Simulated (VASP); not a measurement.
Input of a VASP 6.6.1 run:

The input INCAR:

```
SYSTEM = In4P5
  PREC = Accurate
  ENCUT = 520
  EDIFF = 1E-6
  ISMEAR = 0
  SIGMA = 0.05
  LREAL = .False.
  LASPH = .True.
  NELM = 60
  ALGO = Fast
  ISIF = 2
  LWAVE = .False.
  LCHARG = .False.
  LDIPOL = .True.
  IDIPOL = 3
  DIPOL = 0.5 0.5 0.500
  GGA = PS
  NBANDS = 48
```

File KPOINTS:

```
regular mesh
0
Gamma
  8 8 1
  0 0 0
```

Contents of POSCAR:

```
In4P5
1.0
    4.2144047934      0.0000000000      0.0000000000
    0.0000000000      4.2144047934      0.0000000000
    0.0000000000      0.0000000000     26.9201368324
P In
5 4
Direct
    0.0000000000      0.5000000000      0.2786018528
    0.5000000000      0.0000000000      0.3893009264
    0.0000000000      0.5000000000      0.5000000000
    0.5000000000      0.0000000000      0.6106990736
    0.0000000000      0.5000000000      0.7213981472
    0.5000000000      0.5000000000      0.3339513896
    0.0000000000      0.0000000000      0.4446504632
    0.5000000000      0.5000000000      0.5553495368
    0.0000000000      0.0000000000      0.6660486104
```

Potentials or basis: VASP PAW PBE potentials, release 64 (P, In_d).

Launch:

```sh
$ cat potpaw_PBE.64/P/POTCAR potpaw_PBE.64/In_d/POTCAR > POTCAR
$ mpirun -np 1 vasp_std > vasp.out
```

Problem. Estimate the band gap on the k mesh.

Solution. Zero (an odd number of electrons rules out a gap without spin polarisation).

Problem. Predict the largest force.

Solution. 0.392 eV/Å.

Forces in eV/Å, atoms in the order of the input:
```
P    0.000  0.000  0.392
P    0.000  0.000  0.286
P    0.000  0.000  0.000
P    0.000  0.000 -0.286
P    0.000  0.000 -0.392
In   0.000  0.000 -0.320
In   0.000  0.000 -0.132
In   0.000  0.000  0.132
In   0.000  0.000  0.320
```

Caveat: the PAW data sets were made with another functional, which shifts forces and pressure a little; spin-orbit coupling is left out, which moves the levels of the heavy elements; an odd number of electrons without spin polarisation forces a metal; a magnetic or distorted state may lie lower.

Run time: the PBEsol single point behind this (9 atoms in its input) took 17 min on one MPI rank of virtual AMD Turin. The host was shared with other jobs.
